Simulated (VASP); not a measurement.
**Si4C: single point with PBE**

The system is Si4C.

```
Si C
1.0
     5.16177    0.00000    0.00000
    -2.58089    4.47023    0.00000
     0.00000    0.00000    3.51936
Si C
4 1
Cartesian
  0.0000 0.0000 0.0000
  2.5810 0.0000 0.0000
  -1.2905 2.2352 0.0000
  1.2904 2.2350 0.0000
  0.0000 0.0000 1.7597
```

The cell was generated, and may not be a known phase.

| Property | Result |
| --- | --- |
| Program | VASP 6.6.1 |
| Task | single point |
| Functional | PBE |
| Potentials or basis | VASP PAW PBE potentials, release 64 (Si, C) |
| Cutoff | 520 eV |
| k mesh | 6 × 6 × 6 |
| Occupations | gaussian, width 0.1 eV |
| Spin | no spin polarisation |
| Dipole correction | no |
| Further INCAR settings | ALGO = Normal; EDIFF = 1e-07; NBANDS = 18 |

```
Pressure               : 0.1 GPa
Band gap on the k mesh : zero (bands 10 and 11 overlap by 2.92 eV)
```

Stress tensor (GPa, compression positive):
```
 0.13  0.00  0.00
 0.00  0.13  0.00
 0.00  0.00 -0.09
```

Levels at points of the mesh, in eV from the Fermi level:
| k point | band 6 | band 7 | band 8 | band 9 | band 10 | band 11 | band 12 | band 13 | band 14 | band 15 |
| --- | --- | --- | --- | --- | --- | --- | --- | --- | --- | --- |
| (0.00, 0.00, 0.00) | -5.48 | -5.40 | -5.40 | -0.98 | 0.77 | 1.55 | 1.55 | 4.65 | 4.65 | 4.77 |
| (0.50, 0.00, 0.00) | -4.09 | -2.21 | -1.38 | -0.46 | 0.77 | 0.88 | 1.70 | 2.30 | 2.45 | 3.20 |
| (0.00, 0.00, 0.50) | -4.82 | -4.32 | -4.32 | -3.57 | -2.15 | -2.15 | 0.48 | 0.48 | 2.92 | 3.34 |
| (0.50, 0.00, 0.50) | -4.62 | -2.73 | -1.88 | -1.79 | 0.08 | 0.20 | 0.73 | 0.81 | 2.07 | 2.96 |

Wall time 38 s on 1 thread of Intel(R) Xeon(R) Platinum 8259CL CPU @ 2.50GHz (Skylake/Cascade Lake) (shared host), peak memory 0.2 GiB.
